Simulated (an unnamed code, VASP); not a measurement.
Ta4O: VASP beside the unnamed code

The input INCAR:

```
SYSTEM = Ta4O
PREC = Accurate
ENCUT = 520
EDIFF = 1E-6
ISMEAR = 0
SIGMA = 0.15
LREAL = .False.
LASPH = .True.
NELM = 80
ALGO = Normal
ISIF = 2
LWAVE = .False.
LCHARG = .False.
GGA = PE
NBANDS = 33
```

The input KPOINTS:

```
regular mesh
0
Gamma
  14 14 8
  0 0 0
```

File POSCAR:

```
Ta4O
1.0
    3.1570658336      0.0000000000      0.0000000000
    0.0000000000      3.1570658336      0.0000000000
    0.0000000000      0.0000000000      7.1735250770
Ta O
4 1
Direct
    0.0000000000      0.0000000000      0.5000000000
    0.5000000000      0.5000000000      0.7829127273
    0.5000000000      0.5000000000      0.2170872727
    0.0000000000      0.0000000000      0.0000000000
    0.5000000000      0.5000000000      0.5000000000
```

Input for the unnamed code:

```yaml
crystal:
  lattice:
    - [3.1570658336, 0.0, 0.0]
    - [0.0, 3.1570658336, 0.0]
    - [0.0, 0.0, 7.173525077]
  atoms:
    - { symbol: Ta, position: [0.0, 0.0, 0.5] }
    - { symbol: Ta, position: [0.5, 0.5, 0.7829127273] }
    - { symbol: Ta, position: [0.5, 0.5, 0.2170872727] }
    - { symbol: Ta, position: [0.0, 0.0, 0.0] }
    - { symbol: O, position: [0.5, 0.5, 0.5] }
basis:
  ecutwfc: 420
kpoints:
  mp_grid: { grid: [14, 14, 8] }
hamiltonian:
  xc: pbe
scf:
  occupations: { method: gaussian, width: 0.15 }
output:
  forces: true
  stress: true
  eigenvalues: true
  write_density: true
  write_potential: true
  elf: true
  volumetric_format: npy
```

Change from the starting cell: strain -0.030 along x and y, -0.030 along z, atoms carried along.

Alike in both runs: task single point; functional PBE; k mesh 14 × 14 × 8; occupations gaussian, width 0.15 eV; no spin polarisation.

|  | VASP | unnamed code |
| --- | --- | --- |
| version | VASP 6.6.1 | unnamed code |
| potentials or method | VASP PAW PBE potentials, release 64 (Ta_pv, O) | scalar-relativistic, plane waves, PAW |
| plane-wave cutoff (eV) | 520 | 420 |
| valence electrons in the cell | 50 | 58 |

VASP gave:

```
gap on the k mesh at the Fermi level (eV)                     : none
pressure (GPa)                                                : 24.8
traceless stress, the component that is largest in VASP (GPa) : 3.67
rms of the force components (eV/Å)                            : 0.112
```

Task: Estimate the unnamed code's values.

Result: gap on the k mesh at the Fermi level (eV): none; pressure (GPa): 24.3; traceless stress, the component that is largest in VASP (GPa): 3.49; rms of the force components (eV/Å): 0.097.

Atom by atom the forces differ by 0.015 eV/Å (rms over components). A gap of «none» marks a metal or a gap that the smearing closes. The functional is the same, so the differences come from potentials, cutoffs and numerics. VASP's potentials hold 50 valence electrons a cell and the unnamed code's 58, so a difference there can come from the potentials and not from the codes.

Neither program's run includes spin-orbit coupling.

Run times:

|  | VASP | unnamed code |
| --- | --- | --- |
| wall time | not given | 30 s |
| run on | 1 core | 2 threads |
| processor | Intel Xeon Platinum 8375C (Ice Lake) | Intel Xeon at 2.5 GHz (Skylake/Cascade Lake) |
| launch command | `mpirun -np 1 vasp_std > vasp.out` | `dft run input.yaml --threads 2 --pin off --max-ram 5120MiB --backend cpu --events-out ev --progress --plain --runs-dir out` |

Each run was timed once on a shared host, so it is rough. A time includes anything else that the run computed. The unnamed code was a development build. These times show the scale of the cost.
